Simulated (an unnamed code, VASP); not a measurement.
## Ta2GeO: VASP beside the unnamed code

```xyz
4
Lattice="3.6876 0.0000 0.0000 0.0000 3.6876 0.0000 0.0000 0.0000 5.2428" Properties=species:S:1:pos:R:3 pbc="T T T"
Ta    1.8438    0.0000    3.9714
Ta    0.0000    1.8438    1.2714
Ge    0.0000    0.0000    2.6214
O     1.8438    1.8438    0.0000
```

Change from the starting cell: species swapped into the ZnGeAs2 type (P-4m2, No. 115).

Alike in both runs: task relaxation of cell and atoms; functional PBE; k mesh 6 × 6 × 4; occupations gaussian, width 0.1 eV; no spin polarisation.

```csv
,VASP,unnamed code
version,VASP 6.6.1,unnamed code
potentials or method,"VASP PAW PBE potentials, release 64 (Ta_pv, Ge_d, O)","scalar-relativistic, plane waves, PAW"
plane-wave cutoff (eV),600,420
valence electrons in the cell,42,46
```

|  | VASP | unnamed code | unnamed code less VASP |
| --- | --- | --- | --- |
| gap on the k mesh at the Fermi level, each at its own relaxed structure (eV) | none | none | - |
| relaxed volume (Å³/atom) | 18.49 | 18.48 | -0.010 |
| relaxed length of the cell vector where the two differ most in proportion (Å) | 5.335 | 5.405 | +0.0705 |

A gap of «none» marks a metal or a gap that the smearing closes. VASP's potentials hold 42 valence electrons a cell and the unnamed code's 46, so a difference there can come from the potentials and not from the codes.

Spin-orbit coupling is off throughout.

Run times:

|  | VASP | unnamed code |
| --- | --- | --- |
| wall time | not given | 33 s |
| run on | 1 core | 1 thread |
| processor | Intel Xeon Platinum 8488C (Sapphire Rapids) | Intel Xeon Platinum 8488C (Sapphire Rapids) |
| launch command | `mpirun -np 1 vasp_std > vasp.out` | `dft run input.yaml --threads 1 --pin off --max-ram 2560MiB --backend cpu --events-out ev --progress --plain --runs-dir out` |

Each run was timed once on a host shared with other jobs, which can slow it. The unnamed code's time covers its whole relaxation, of 7 steps. The unnamed code was a development build.
